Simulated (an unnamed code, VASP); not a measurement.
One calculation of KTaO3, two programs

```
K Ta O
1.0
     3.99013    0.00000    0.00000
     0.00000    3.99013    0.00000
     0.00000    0.00000    3.99013
K Ta O
1 1 3
Cartesian
  0.0000 0.0000 0.0000
  1.9951 1.9951 1.9951
  1.9951 1.9951 0.0000
  1.9951 0.0000 1.9951
  0.0000 1.9951 1.9951
```

Alike in both runs: task single point; functional HSE06; k mesh 4 × 4 × 4; no spin polarisation.

```csv
,VASP,unnamed code
version,VASP 6.6.1,unnamed code
potentials or method,"VASP PAW PBE potentials, release 64 (K_sv, Ta_pv, O)","plane waves, PAW"
plane-wave cutoff (eV),520,420
occupations,"gaussian, width 0.01 eV",fixed
valence electrons in the cell,38,40
```

The unnamed code gave:

| Quantity | Value |
| --- | --- |
| gap on the k mesh at the Fermi level (eV) | 3.57 |
| pressure (GPa) | -0.6 |

Question: Estimate VASP's values.

Answer: gap on the k mesh at the Fermi level (eV): 3.48; pressure (GPa): -0.3.

VASP's potentials hold 38 valence electrons a cell and the unnamed code's 40, so a difference there can come from the potentials and not from the codes. The unnamed code's warnings: stress exchange threshold loose, stress scf threshold loose.

Spin-orbit coupling is off throughout.

How long it took:

|  | VASP | unnamed code |
| --- | --- | --- |
| wall time | not given | 20 s |
| run on | 1 core | 4 threads |
| processor | Intel Xeon Platinum 8559C (Emerald Rapids) | Arm Neoverse V1 |
| launch command | `mpirun -np 1 vasp_std > vasp.out` | `dft run input.yaml --threads 4 --pin off --max-ram 7372MiB --backend cpu --events-out ev --progress --plain --runs-dir out` |

Each time is that of a single run on a host shared with other jobs, which can slow it. A time includes anything else that the run computed. The unnamed code was a development build. These times show the scale of the cost.
